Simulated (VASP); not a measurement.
Set up this calculation in VASP 6.6.1, as the native input.

- Task: single point
- Functional: PBEsol
- Dispersion: D3(BJ)
- Potentials or basis: VASP PAW PBE potentials, release 64 (Mo_sv, S)
- Cutoff: 520 eV
- k mesh: 10 × 10 × 1
- Occupations: fermi-dirac, width 0.05 eV
- Spin: no spin polarisation
- Dipole correction: no
- Further INCAR settings: ALGO = Normal; EDIFF = 1e-07; NBANDS = 49

The structure of MoS2 lies in POSCAR:

```
MoS2
1.0
    3.1156735906      0.0000000000      0.0000000000
   -1.5578367953      2.6982524793      0.0000000000
    0.0000000000      0.0000000000     26.8576541926
Mo S
3 6
Direct
    0.3333333333      0.6666666667      0.2196681892
    0.3333333333      0.6666666667      0.7803318108
    0.6666666667      0.3333333333      0.0000000000
    0.6666666667      0.3333333333      0.1614615465
    0.6666666667      0.3333333333      0.7221250585
    0.3333333333      0.6666666667      0.9418278434
    0.6666666667      0.3333333333      0.2778749415
    0.6666666667      0.3333333333      0.8385384535
    0.3333333333      0.6666666667      0.0581721566
```

One way to write it, as run:

INCAR

```
SYSTEM = MoS2
ALGO     = Normal         ! electronic algorithm
EDIFF    = 1E-7           ! SCF threshold, eV
ENCUT    = 520            ! plane-wave cutoff, eV
GGA      = PS             ! functional
ISIF     = 2              ! what is computed and relaxed
ISMEAR   = -1             ! smearing method
IVDW     = 12             ! dispersion correction
LASPH    = .True.         ! aspherical terms in the spheres
LCHARG   = .False.        ! write CHGCAR
LREAL    = .False.        ! projectors in reciprocal space
LWAVE    = .False.        ! write WAVECAR
NBANDS   = 49             ! bands
NELM     = 100            ! most SCF steps
PREC     = Accurate       ! precision mode
SIGMA    = 0.05           ! smearing width, eV
```

KPOINTS

```
k-points
0
Gamma
  10 10 1
  0 0 0
```

Potentials or basis: VASP PAW PBE potentials, release 64 (Mo_sv, S).

The run is started by

```bash
$ cat potpaw_PBE.64/Mo_sv/POTCAR potpaw_PBE.64/S/POTCAR > POTCAR
$ mpirun -np 1 vasp_std > vasp.out
```

Results of the run:

```
Largest force              : 0.014 eV/Å
Band gap on the k mesh     : 0.89 eV (least direct gap 2.03 eV)
Dispersion energy per atom : -0.347 eV
```

Caveat: three body term missing; there is no dipole correction, which matters where the two faces differ; the PAW data sets were made with another functional, which shifts forces and pressure a little.

Wall time 3.5 min on 1 thread of AMD EPYC 7R13 Processor (Zen 3) (shared host), peak memory 0.37 GiB.
